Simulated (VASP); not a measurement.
# Si20H11Cl2 in VASP: a series of runs

The runs below take Si20H11Cl2 through single point, with PBE.

Everything below comes from runs of VASP 6.6.1. Logs are shortened: lines on timing, memory, paths and dates and some standing lists are left out, and cuts for length are marked.

### 1 The cell of the first run

The cell holds a slab with vacuum, 33 atoms: a = 7.679 Å, b = 7.679 Å, c = 20.554 Å, α = 90.00°, β = 90.00°, γ = 90.00°.

### 2 Single point, PBE, collinear spin, zero start

Contents of INCAR:

```
  PREC = Accurate
  ENCUT = 400
  EDIFF = 1E-6
  ISMEAR = 0
  SIGMA = 0.02
  LREAL = Auto
  LASPH = T
  NELM = 200
  ALGO = Normal
  ISIF = 2
  LWAVE = F
  LCHARG = F
  ISPIN = 2
  MAGMOM = 0 0 0 0 0 0 0 0 0 0 0 0 0 0 0 0 0 0 0 0 0 0 0 0 0 0 0 0 0 0 0 0 0
  LORBIT = 11
  GGA = PE
  NBANDS = 78
  GGA_COMPAT = F
  NELMDL = -8
```

Contents of KPOINTS:

```
regular mesh
0
Gamma
  2 2 1
```

Contents of POSCAR:

```
Si20H11Cl2
1.0
    7.6791800000      0.0000000000      0.0000000000
    0.0000000000      7.6791800000      0.0000000000
    0.0000000000      0.0000000000     20.5543620000
H Si Cl
11 20 2
Direct
    0.4093920184      0.0000000000      0.0486514736
    0.0906079816      0.0000000000      0.0486514736
    0.9093920184      0.0000000000      0.0486514736
    0.5906079816      0.0000000000      0.0486514736
    0.4093920184      0.5000000000      0.0486514736
    0.0906079816      0.5000000000      0.0486514736
    0.9093920184      0.5000000000      0.0486514736
    0.5906079816      0.5000000000      0.0486514736
    0.8032545142     -0.0554013580      0.4194199265
    0.2554128175      0.4743815095      0.4189845445
    0.7472519201      0.4424712014      0.4197598544
    0.2500000000      0.0000000000      0.0907593240
    0.7500000000      0.0000000000      0.0907593240
    0.2500000000      0.5000000000      0.0907593240
    0.7500000000      0.5000000000      0.0907593240
    0.2524855518      0.2509792712      0.1540142185
    0.7532737870      0.2494311893      0.1545976956
    0.2509972419      0.7491255577      0.1585476601
    0.7515966549      0.7497356489      0.1591287047
    0.0038644751      0.2513073010      0.2190372535
    0.5025351665      0.2511828086      0.2183208606
    0.0028009501      0.7467462672      0.2274077395
    0.5004118929      0.7465571845      0.2267673402
    0.0065471834      0.0072579364      0.2886634963
    0.4994382213      0.0070050448      0.2877428645
    0.0040310294      0.4886969702      0.2911778045
    0.5002741178      0.4884362653      0.2902434043
    0.2548045494      0.0944766238      0.3492580796
    0.7522241958      0.1014231988      0.3365688996
    0.2529535706      0.4095920398      0.3501834307
    0.7514212455      0.4072795533      0.3483798719
    0.2683920679      1.0047006321      0.4450870331
    0.8255558536      0.7883134658      0.4483231345
```

Potentials or basis: VASP PAW PBE potentials, release 64 (H, Si, Cl).

Command:

```console
> cat potpaw_PBE.64/H/POTCAR potpaw_PBE.64/Si/POTCAR potpaw_PBE.64/Cl/POTCAR > POTCAR
> mpirun -np 1 vasp_std > vasp.out
```

OUTCAR:

```text
PREC = Accurate
   ENCUT = 400
   EDIFF = 1E-6
   ISMEAR = 0
   LREAL = Auto
   LASPH = T
   NELM = 200
   ISIF = 2
   ISPIN = 2
   LORBIT = 11
   GGA = PE
   NELMDL = -8

 ion  position               nearest neighbor table
   1  0.409  0.000  0.049-  12 1.50
   2  0.091  0.000  0.049-  12 1.50
   3  0.909  0.000  0.049-  13 1.50
   4  0.591  0.000  0.049-  13 1.50
   5  0.409  0.500  0.049-  14 1.50
   6  0.091  0.500  0.049-  14 1.50
   7  0.909  0.500  0.049-  15 1.50
   8  0.591  0.500  0.049-  15 1.50
   9  0.803  0.945  0.419-  33 1.35
  10  0.255  0.474  0.419-  30 1.50
  11  0.747  0.442  0.420-  31 1.49
  12  0.250  0.000  0.091-   1 1.50   2 1.50  16 2.32  18 2.38
  13  0.750  0.000  0.091-   3 1.50   4 1.50  17 2.32  19 2.38
  14  0.250  0.500  0.091-   5 1.50   6 1.50  16 2.31  18 2.37
  15  0.750  0.500  0.091-   7 1.50   8 1.50  17 2.33  19 2.38
  16  0.252  0.251  0.154-  14 2.31  12 2.32  20 2.33  21 2.33
  17  0.753  0.249  0.155-  13 2.32  21 2.33  15 2.33  20 2.34
[... 9 lines left out ...]
  27  0.500  0.488  0.290-  30 2.34  21 2.35  31 2.35  23 2.37
  28  0.255  0.094  0.349-  32 2.09  25 2.36  24 2.37  30 2.42
  29  0.752  0.101  0.337-  25 2.30  24 2.30  31 2.36
  30  0.253  0.410  0.350-  10 1.50  27 2.34  26 2.34  28 2.42
  31  0.751  0.407  0.348-  11 1.49  27 2.35  26 2.35  29 2.36
  32  0.268  0.005  0.445-  28 2.09
  33  0.826  0.788  0.448-   9 1.35

  LATTYP: Found a simple tetragonal cell.
 ALAT       =     7.6791800000
 C/A-ratio  =     2.6766350053

  Lattice vectors:

 A1 = (   7.6791800000,   0.0000000000,   0.0000000000)
 A2 = (   0.0000000000,   7.6791800000,   0.0000000000)
 A3 = (   0.0000000000,   0.0000000000,  20.5543620000)

Analysis of symmetry for initial positions (statically):
=====================================================================
 Subroutine PRICEL returns:
 Original cell was already a primitive cell.

 Routine SETGRP: Setting up the symmetry group for a
 simple tetragonal supercell.

 Subroutine GETGRP returns: Found  1 space group operations
 (whereof  1 operations were pure point group operations)
 out of a pool of 16 trial point group operations.

The static configuration has the point symmetry C_1 .

Analysis of symmetry for dynamics (positions and initial velocities):
=====================================================================
 Subroutine PRICEL returns:
 Original cell was already a primitive cell.

 Routine SETGRP: Setting up the symmetry group for a
 simple tetragonal supercell.

 Subroutine GETGRP returns: Found  1 space group operations
 (whereof  1 operations were pure point group operations)
 out of a pool of 16 trial point group operations.

The dynamic configuration has the point symmetry C_1 .

Analysis of structural, dynamic, and magnetic symmetry:
=====================================================================
 Subroutine PRICEL returns:
 Original cell was already a primitive cell.

 Routine SETGRP: Setting up the symmetry group for a
 simple tetragonal supercell.

 Subroutine GETGRP returns: Found  1 space group operations
 (whereof  1 operations were pure point group operations)
 out of a pool of 16 trial point group operations.

The overall configuration has the point symmetry C_1 .

 Subroutine INISYM returns: Found  1 space group operations
 (whereof  1 operations are pure point group operations),
 and found     1 'primitive' translations

----------------------------------------------------------------------------------------

                                     Primitive cell

  volume of cell :    1212.0867

  direct lattice vectors                    reciprocal lattice vectors
     7.679180000  0.000000000  0.000000000     0.130222237  0.000000000  0.000000000
     0.000000000  7.679180000  0.000000000     0.000000000  0.130222237  0.000000000
     0.000000000  0.000000000 20.554362000     0.000000000  0.000000000  0.048651474

  length of vectors
[... 104 lines left out ...]
  0.500000  0.500000  0.000000      1.000000
   k-points           NKPTS =      4   k-points in BZ     NKDIM =      4   number of bands    NBANDS=     78
   number of dos      NEDOS =    301   number of ions     NIONS =     33
   total plane-waves  NPLWV = 350000
   dimension x,y,z NGX =    50 NGY =   50 NGZ =  140
   dimension x,y,z NGXF=   100 NGYF=  100 NGZF=  280
   ions per type =              11  20   2
   NGX,Y,Z   is equivalent  to a cutoff of  10.82, 10.82, 11.32 a.u.
   NGXF,Y,Z  is equivalent  to a cutoff of  21.65, 21.65, 22.65 a.u.
 SYSTEM =  unknown system
   PREC   = accura    normal or accurate (medium, high low for compatibility)
   ISTART =      0    job   : 0-new  1-cont  2-samecut
   ICHARG =      2    charge: 1-file 2-atom 10-const
   ISPIN  =      2    spin polarized calculation?
   LNONCOLLINEAR =      F non collinear calculations
   LSORBIT =      F    spin-orbit coupling
   LASPH  =      T    aspherical Exc in radial PAW
   ENCUT  =  400.0 eV  29.40 Ry    5.42 a.u.  12.52 12.52 33.52*2*pi/ulx,y,z
   NELM   =    200;   NELMIN=  2; NELMDL= -8     # of ELM steps
   EDIFF  = 0.1E-05   stopping-criterion for ELM
   LREAL  =      T    real-space projection
   EDIFFG = 0.1E-04   stopping-criterion for IOM
   NSW    =      0    number of steps for IOM
   IBRION =     -1    ionic relax: 0-MD 1-quasi-New 2-CG
   NFREE  =      0    steps in history (QN), initial steepest desc. (CG)
   ISIF   =      2    stress and relaxation
   ISYM   =      2    0-nonsym 1-usesym 2-fastsym
   POTIM  = 0.5000    time-step for ionic-motion
   TEBEG  =    0.0;   TEEND  =   0.0 temperature during run
   PSTRESS=    0.0 pullay stress
   NELECT =     105.0000    total number of electrons
   NUPDOWN=      -1.0000    fix difference up-down
   EMIN   =  10.00;   EMAX   =-10.00  energy-range for DOS
   EFERMI =   0.00;   METHOD = LEGACY
   ISMEAR =     0;   SIGMA  =   0.02  broadening in eV -4-tet -1-fermi 0-gaus
   EFERMI_NEDOS =   21; number of points for ismear=-14 and -15
   IALGO  =     38    algorithm
   IMIX   =      4    mixing-type and parameters
     AMIX     =   0.40;   BMIX     =  1.00
     AMIX_MAG =   1.60;   BMIX_MAG =  1.00
  volume/ion in A,a.u.               =      36.73       247.87
  Fermi-wavevector in a.u.,A,eV,Ry     =   0.724369  1.368859  7.139125  0.524711
  Thomas-Fermi vector in A             =   1.814821
   LORBIT       =     11    0 simple, 1 ext, 2 COOP (PROOUT), +10 PAW based schemes
   GGA     = PE    functional components
   LHFCALC =     F    Hartree Fock is set to
   AEXX    =    0.0000 exact exchange contribution
   IVDW    =     0    specifies the selected vdW correction
   LEPSILON=     F    determine dielectric tensor
   LRPA    =     F    only Hartree local field effects (RPA)
 spin polarized calculation
 Gauss-broadening in eV      SIGMA  =   0.02
  energy-cutoff  :      400.00
  volume of cell :     1212.09
 maximum number of plane-waves:     22027
   NGX = 25   NGY = 25   NGZ = 67

 number of electron     104.9999990 magnetization      -0.0000000

 number of electron     104.9999990 magnetization       0.0000000

 Free energy of the ion-electron system (eV)
  ---------------------------------------------------
  ext. energy  EPLUGINS =         0.00000000
  ---------------------------------------------------
  free energy    TOTEN  =      -146.96217925 eV

  energy without entropy =     -146.96217780  energy(sigma->0) =     -146.96217853

 E-fermi :  -0.8533     XC(G=0):  -4.4620

 val. band max:       -0.9108033002   @ k =   0.0000   0.5000   0.0000
 cond. band min:      -0.7957794168   @ k =   0.5000   0.0000   0.0000
 fundamental gap:      0.1150238834
 Fermi energy:        -0.8532913512

 spin component 1

 k-point     1 :       0.0000    0.0000    0.0000
  band No.  band energies     occupation
      1     -16.7678      1.00000
      2     -16.6897      1.00000
      3     -12.5461      1.00000
      4     -11.4414      1.00000
      5     -10.7254      1.00000
      6     -10.6357      1.00000
[... 257 lines left out ...]
     63       2.4340      0.00000
     64       2.4685      0.00000
 Fermi energy:        -0.8532913512

 spin component 2

 k-point     1 :       0.0000    0.0000    0.0000
  band No.  band energies     occupation
      1     -16.7678      1.00000
      2     -16.6897      1.00000
      3     -12.5461      1.00000
      4     -11.4414      1.00000
      5     -10.7254      1.00000
      6     -10.6357      1.00000
[... 257 lines left out ...]
     63       2.4340      0.00000
     64       2.4685      0.00000
 [bands above 64 left out]

------------------------ aborting loop because EDIFF is reached ----------------------------------------

  FORCE on cell =-STRESS in cart. coord.  units (eV):
  Direction    XX          YY          ZZ          XY          YZ          ZX
  --------------------------------------------------------------------------------------
  -------------------------------------------------------------------------------------
  Total       18.2669699      3.0892453      0.4631224      0.2891388      0.1980851     -0.6655793
  in kB       24.1459001      4.0834692      0.6121709      0.3821935      0.2618356     -0.8797853
  external PRESSURE =       9.6138467 kB  Pullay stress =       0.0000000 kB

 VOLUME and BASIS-vectors are now :
 -----------------------------------------------------------------------------
  energy-cutoff  :      400.00
  volume of cell :     1212.09
      direct lattice vectors                 reciprocal lattice vectors
     7.679180000  0.000000000  0.000000000     0.130222237  0.000000000  0.000000000
     0.000000000  7.679180000  0.000000000     0.000000000  0.130222237  0.000000000
     0.000000000  0.000000000 20.554362000     0.000000000  0.000000000  0.048651474

 POSITION                                       TOTAL-FORCE (eV/Angst)
 -----------------------------------------------------------------------------------
      3.14379      0.00000      1.00000        -0.634315     -0.081775     -0.012346
      0.69580      0.00000      1.00000         0.623750     -0.069880      0.005363
      6.98338      0.00000      1.00000        -0.629420     -0.086991     -0.009732
      4.53539      0.00000      1.00000         0.617515     -0.070651      0.021037
      3.14379      3.83959      1.00000        -0.630428      0.096306     -0.041905
      0.69580      3.83959      1.00000         0.620483      0.083209     -0.020653
[... 25 lines left out ...]
      2.06103      0.03610      9.14848        -0.032536      0.005091     -0.057015
      6.33959      6.05360      9.21500        -0.031851      0.090331      0.129005
 -----------------------------------------------------------------------------------
    total drift:                               -0.001776      0.003686      0.006373

  FREE ENERGIE OF THE ION-ELECTRON SYSTEM (eV)
  ---------------------------------------------------
  free  energy   TOTEN  =      -146.9621792494 eV

  energy  without entropy=     -146.9621778032  energy(sigma->0) =     -146.96217853

 total charge

# of ion       s       p       d       tot
------------------------------------------
    1        0.569   0.018   0.000   0.587
    2        0.569   0.018   0.000   0.587
    3        0.569   0.018   0.000   0.587
    4        0.569   0.018   0.000   0.586
    5        0.570   0.018   0.000   0.587
    6        0.569   0.018   0.000   0.587
[... 25 lines left out ...]
   32        1.604   3.520   0.000   5.124
   33        1.605   3.521   0.000   5.126
--------------------------------------------------
tot         24.346  26.297   0.000  50.643

 magnetization (x)

# of ion       s       p       d       tot
------------------------------------------
    1        0.000   0.000   0.000   0.000
    2       -0.000  -0.000   0.000  -0.000
    3       -0.000   0.000   0.000  -0.000
    4       -0.000  -0.000   0.000  -0.000
    5       -0.000   0.000   0.000  -0.000
    6       -0.000  -0.000   0.000  -0.000
[... 25 lines left out ...]
   32        0.000   0.000   0.000   0.000
   33        0.000   0.000   0.000   0.000
--------------------------------------------------
tot         -0.000   0.000   0.000   0.000
```

It took 48 min on 1 thread of Intel Xeon 8259CL, shared host; peak memory 1.1 GiB.

What came out:

- Free energy: -146.9622 eV
- Largest force: 0.640 eV/Å
- Net moment: 0.00 μB per cell
- Valence electrons inside the program's atomic spheres: H 0.59, 0.56, 0.57 (each value once); Si 1.75, 1.73, 1.72, 1.68, 1.70, 1.66, 1.67, 1.69, 1.62 (each value once); Cl 5.12, 5.13

Forces in eV/Å, atoms in the order of the input:
```
H   -0.634 -0.082 -0.012
H    0.624 -0.070  0.005
H   -0.629 -0.087 -0.010
H    0.618 -0.071  0.021
H   -0.630  0.096 -0.042
H    0.620  0.083 -0.021
H   -0.623  0.079 -0.012
H    0.608  0.062  0.021
H    0.003 -0.146  0.073
H   -0.012 -0.006 -0.010
H    0.005  0.095 -0.005
Si   0.024 -0.178  0.002
Si   0.062 -0.207  0.034
Si   0.031  0.199 -0.185
Si   0.071  0.158  0.029
Si  -0.009  0.000 -0.003
Si  -0.007  0.001 -0.001
Si  -0.004 -0.007  0.002
Si   0.000 -0.008 -0.001
Si  -0.014  0.000  0.002
Si  -0.008 -0.001  0.003
Si  -0.004  0.012 -0.002
Si  -0.003  0.007  0.004
Si  -0.006  0.006 -0.020
Si   0.000  0.004  0.002
Si  -0.005 -0.004  0.007
Si  -0.002 -0.005  0.013
Si  -0.001 -0.021  0.036
Si  -0.002  0.029 -0.013
Si   0.001  0.008  0.007
Si  -0.008 -0.042  0.002
Cl  -0.033  0.005 -0.057
Cl  -0.032  0.090  0.129
```

Caveat: the k points lie up to 0.41 Å⁻¹ apart; there is no dipole correction, which matters where the two faces differ; no moment was typed at the start, so none could form.

(Continued in part 2 of 2.)
